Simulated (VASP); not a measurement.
Runs of VASP 6.6.1 on GaF. The structure is that of space group Pm-3m (No. 221), or close to it. The cells are those of the table. 

```csv
level,cell,share of exact exchange,screening parameter,gap on the mesh (eV),pressure (GPa)
PBE-based screened hybrid with 25 % exact exchange,"a = 3.166 Å, 2 atoms",0.25,0.3 1/Å,0.57,0.2
r2SCAN50,"a = 3.166 Å, 2 atoms",0.5,-,(a),-0.8
PBE-based screened hybrid with 25 % exact exchange,"a = 3.171 Å, 2 atoms",0.25,0.3 1/Å,0.61,(b)
r2SCAN0,"a = 3.166 Å, 2 atoms",0.25,-,1.68,-1.2
PBEsol-based screened hybrid with 25 % exact exchange,"a = 3.166 Å, 2 atoms",0.25,0.207 1/Å,0.69,(c)
```

Alike in all rows: task single point; potentials or basis VASP PAW PBE potentials, release 64 (Ga_d, F); no spin polarisation; k mesh 4 × 4 × 4; cutoff (eV) 520; smearing fermi-dirac 0.05 eV.

Problem. Fill in the values left out.

Solution. (a) 2.86; (b) 0.0; (c) -2.5.

Caveats: all runs use coarse meshes; the PAW data sets were made with another functional, which shifts forces and pressure a little.

A k mesh can miss the band edges, and the runs leave out spin-orbit coupling on Ga.

Timing: 5 timed runs behind this (inputs of 2 atoms) needed 3.5 to 4.2 min of wall time each (median 3.6 min), on one MPI rank of Intel Xeon Platinum 8488C (Sapphire Rapids). The hosts were shared, so the times are rough.
